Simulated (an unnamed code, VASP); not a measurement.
**One calculation of Si3Sn4, two programs**

```xyz
7
Lattice="0.0000 -3.9984 0.0000 -3.7246 1.9992 -0.0085 0.7602 0.0000 -12.1290" Properties=species:S:1:pos:R:3 pbc="T T T"
Si   -1.0572    0.0000   -8.6540
Si   -1.9072   -1.9992   -3.4836
Si    0.7602   -1.9992  -12.1290
Sn   -1.5587   -1.9992  -10.6633
Sn   -1.4057    0.0000   -1.4742
Sn   -3.2594    0.0000   -4.6163
Sn    0.2950   -1.9992   -7.5212
```

Alike in both runs: task single point; functional PBE; k mesh 6 × 6 × 2; occupations gaussian, width 0.2 eV; no spin polarisation.

|  | VASP | unnamed code |
| --- | --- | --- |
| version | VASP 6.6.1 | unnamed code |
| potentials or method | VASP PAW PBE potentials, release 64 (Si, Sn_d), cutoff 500 eV | scalar-relativistic, plane waves, PAW |
| valence electrons in the cell | 68 | 68 |

The unnamed code gave:

* gap on the k mesh at the Fermi level (eV): none
* pressure (GPa): 0.1
* traceless stress, the component that is largest in VASP (GPa): 0.26
* rms of the force components (eV/Å): 0.026

Problem. Which values does VASP return?

Solution. gap on the k mesh at the Fermi level (eV): none; pressure (GPa): 0.1; traceless stress, the component that is largest in VASP (GPa): 0.26; rms of the force components (eV/Å): 0.025.

Atom by atom the forces differ by 0.002 eV/Å (rms over components). A gap of «none» marks a metal or a gap that the smearing closes.

How long it took:

|  | VASP | unnamed code |
| --- | --- | --- |
| wall time | not given | 13 s |
| run on | 1 core | 1 thread |
| processor | Intel Xeon 6975P-C (Granite Rapids) | Intel Xeon at 2.7 GHz |
| launch command | `mpirun -np 1 vasp_std > vasp.out` | `dft run input.yaml --threads 1 --pin off --max-ram 2560MiB --backend cpu --events-out ev --progress --plain --runs-dir out` |

Each run was timed once on a host shared with other jobs, which can slow it. A time includes anything else that the run computed. The unnamed code was a development build.
